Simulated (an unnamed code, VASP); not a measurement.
## One calculation of Ti19Al, two programs

```xyz
20
Lattice="5.7961 0.0000 0.0000 -2.8981 5.0196 0.0000 0.0000 0.0000 21.1939" Properties=species:S:1:pos:R:3 pbc="T T T"
Ti    0.0196    1.6619    6.1142
Ti   -1.4490    4.2056    6.1142
Ti    2.8785    1.6619    6.1142
Ti    1.4490    4.1830    6.0982
Ti    1.4490    0.8366    8.3037
Ti   -0.0094    3.3410    8.2434
Ti    4.3471    0.8474    8.2434
Ti    2.9075    3.3410    8.2434
Ti   -0.0036    1.6753   10.5899
Ti   -1.4490    4.1788   10.5899
Ti    2.9017    1.6753   10.5899
Ti    1.4490    4.1830   10.5494
Ti    0.0290    3.3631   12.9817
Ti    4.3471    0.8031   12.9817
Ti    2.8691    3.3631   12.9817
Ti    0.0846    1.6243   15.0500
Ti   -1.4490    4.2807   15.0500
Ti    2.8134    1.6243   15.0500
Ti    1.4490    4.1830   15.2203
Al    1.4490    0.8366   12.8294
```

Alike in both runs: functional PBEsol; k mesh 6 × 6 × 1; occupations methfessel-paxton of order 1, width 0.1 eV; no spin polarisation.

The unnamed code relaxed the structure, and its values are those at the end. VASP's run is a single point on that final structure, the one shown.

```csv
,VASP,unnamed code
version,VASP 6.6.1,unnamed code
potentials or method,"VASP PAW PBE potentials, release 64 (Ti_sv, Al)","scalar-relativistic, plane waves, PAW"
plane-wave cutoff (eV),400,420
valence electrons in the cell,231,231
```

|  | VASP | unnamed code | unnamed code less VASP |
| --- | --- | --- | --- |
| gap on the k mesh at the Fermi level (eV) | none | none | - |
| rms of the force components (eV/Å) | 0.011 | 0.012 | +0.0003 |

VASP's potentials were made for PBE, not for PBEsol, and the unnamed code warns of the same on its side. A gap of «none» marks a metal or a gap that the smearing closes. The unnamed code's warnings: structure snapped to symmetry, vacuum density over bound.

How long it took:

- unnamed code: 51 s of wall time on 4 threads of an Intel Xeon 6975P-C (Granite Rapids), started by `dft run input.yaml --threads 4 --pin off --max-ram 10240MiB --backend cpu --events-out ev --progress --plain --runs-dir out`.

Each run was timed once on a shared host, so it is rough. The unnamed code's time covers its whole relaxation, of 4 steps. The unnamed code was a development build. These times show the scale of the cost.
